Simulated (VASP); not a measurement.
A run of VASP 6.6.1:

File INCAR:

```
PREC     = Accurate       # precision mode
ENCUT    = 600            # plane-wave cutoff, eV
EDIFF    = 1E-6           # SCF threshold, eV
ISMEAR   = 0              # smearing method
SIGMA    = 0.2            # smearing width, eV
LREAL    = F              # projectors in reciprocal space
LASPH    = T              # aspherical terms in the spheres
NELM     = 120            # most SCF steps
ALGO     = Normal         # electronic algorithm
ISIF     = 2              # what is computed and relaxed
LWAVE    = F              # write WAVECAR
LCHARG   = F              # write CHGCAR
GGA      = PE             # functional
NBANDS   = 28             # bands
GGA_COMPAT= F
```

Contents of KPOINTS:

```
Automatic mesh
0
Gamma
  4 4 3
```

File POSCAR:

```
Sn2C3
1.0
    4.4013702431      0.0000000000      0.0000000000
    0.0000000000      4.4013702431      0.0000000000
    0.0000000000      0.0000000000      4.0471120029
Sn C
2 3
Direct
    0.5000000000      0.0000000000      0.5000000000
    0.0000000000      0.5000000000      0.5000000000
    0.5000000000      0.5000000000      0.8412120139
    0.5000000000      0.5000000000      0.1587879861
    0.0000000000      0.0000000000      0.0000000000
```

Potentials or basis: VASP PAW PBE potentials, release 64 (Sn_d, C).

Command:

```sh
$ cat potpaw_PBE.64/Sn_d/POTCAR potpaw_PBE.64/C/POTCAR > POTCAR
$ mpirun -np 1 vasp_std > vasp.out
```

Hardware: 1 thread of Intel Xeon 8481C (shared host).

Question: How long does it take, and how much memory?

Answer: Wall time 19 s on 1 thread of Intel Xeon 8481C, with other jobs on the host, peak memory 0.2 GiB. Counts: scf iterations 14, k points 12.
